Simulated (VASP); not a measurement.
Write the native input for VASP 6.6.1 that does the following.

* Task: single point
* Functional: PBE
* Potentials or basis: VASP PAW PBE potentials, release 64 (Au, Cl)
* Cutoff: 520 eV
* k mesh: 2 × 3 × 1
* Occupations: gaussian, width 0.05 eV
* Spin: no spin polarisation
* Dipole correction: no
* Further INCAR settings: LREAL = Auto; ALGO = Normal; EDIFF = 1e-07; NBANDS = 106

The structure of Au16Cl lies in POSCAR:

```
Au16Cl
1.0
    8.1600000000      0.0000000000      0.0000000000
    0.0000000000      5.7699910000      0.0000000000
    0.0000000000      0.0000000000     16.3274940000
Au Cl
16 1
Direct
    0.2500000000      0.2500000433      0.0612463860
    0.7500000000      0.2500000433      0.0612463860
    0.2500000000      0.7499999567      0.0612463860
    0.7500000000      0.7499999567      0.0612463860
   -0.0004594363     -0.0000258233      0.1390096361
    0.5011794118      0.0000071057      0.1395067731
   -0.0004577206      0.5000040728      0.1390337672
    0.5011611520      0.4999576256      0.1395449908
   -0.0570509804      0.2499416377      0.2910506046
    0.5609665441      0.2499456238      0.2914550757
   -0.0492169118      0.7499819324      0.2901414020
    0.5508439951      0.7499937175      0.2905667581
   -0.2499773284      0.0086603255      0.4044462671
    0.2506177696      0.0032289478      0.2659518356
   -0.2499838235      0.4912546657      0.4044470021
    0.2506110294      0.4967226119      0.2661061765
   -0.2344327206      0.7499827989      0.5237427128
```

These files were run (other wordings do the same):

INCAR

```
SYSTEM = Au16Cl
PREC = Accurate
ENCUT = 520
EDIFF = 1E-7
ISMEAR = 0
SIGMA = 0.05
LREAL = Auto
LASPH = .True.
NELM = 100
ALGO = Normal
ISIF = 2
LWAVE = .False.
LCHARG = .True.
GGA = PE
LELF = .True.
LVHAR = .True.
NBANDS = 106
```

KPOINTS

```
regular mesh
0
Gamma
  2 3 1
  0 0 0
```

Potentials or basis: VASP PAW PBE potentials, release 64 (Au, Cl).

Run with:

```sh
$ cat potpaw_PBE.64/Au/POTCAR potpaw_PBE.64/Cl/POTCAR > POTCAR
$ mpirun -np 1 vasp_std > vasp.out
```

It gave:

- Largest force: 0.097 eV/Å
- Band gap on the k mesh: zero (an odd number of electrons rules out a gap without spin polarisation)

Caveat: the k points lie up to 0.38 Å⁻¹ apart, too coarse for converged energies and pressures of a metal; there is no dipole correction, which matters where the two faces differ; spin-orbit coupling is left out, which moves the levels of the heavy elements.

Run time: 15 min on 1 thread of Intel Xeon 8481C, with other jobs on the host, peak memory 0.84 GiB.
